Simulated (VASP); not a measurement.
Here is a VASP 6.6.1 calculation.

The input INCAR:

```
SYSTEM = Sb2PbSe4
ALGO = Normal
EDIFF = 1E-6
ENCUT = 520
GGA = PS
ISIF = 2
ISMEAR = -1
LASPH = .TRUE.
LCHARG = .FALSE.
LREAL = .FALSE.
LWAVE = .FALSE.
NBANDS = 33
NELM = 60
PREC = Accurate
SIGMA = 0.05
```

Contents of KPOINTS:

```
k-points
0
G
  4 4 4
  0 0 0
```

Contents of POSCAR:

```
Sb2PbSe4
1.0
    4.2094334449     -6.0129285736     -0.0144459129
    4.0569983661      5.8982181494      0.0101129529
   -0.0011453255      0.0062663562      4.1198746191
Sb Pb Se
2 1 4
Direct
    0.4631752720     -0.0033199978      0.4956386761
   -0.0357554439      0.5027671109      0.4953795368
    0.0134189726      0.0026852191     -0.0073092109
    0.7632260038      0.7255552244      0.4917848158
    0.2958173662      0.2501618025      0.4921428541
    0.7627856604      0.2553972669     -0.0060932615
    0.2721866676      0.7417806673     -0.0056994454
```

Potentials or basis: VASP PAW PBE potentials, release 64 (Sb, Pb_d, Se).

The run is started by

```sh
$ cat potpaw_PBE.64/Sb/POTCAR potpaw_PBE.64/Pb_d/POTCAR potpaw_PBE.64/Se/POTCAR > POTCAR
$ mpirun -np 1 vasp_std > vasp.out
```

(1) Predict the pressure.

(2) Estimate the largest force.

## Answers

(1) 0.1 GPa.

(2) 0.055 eV/Å.

Caveat: the k points lie up to 0.38 Å⁻¹ apart; the PAW data sets were made with another functional, which shifts forces and pressure a little.

Timing: the PBEsol single point behind this (7 atoms in its input) took 11 min on one MPI rank of Intel Xeon 8259CL. The host was shared with other jobs.
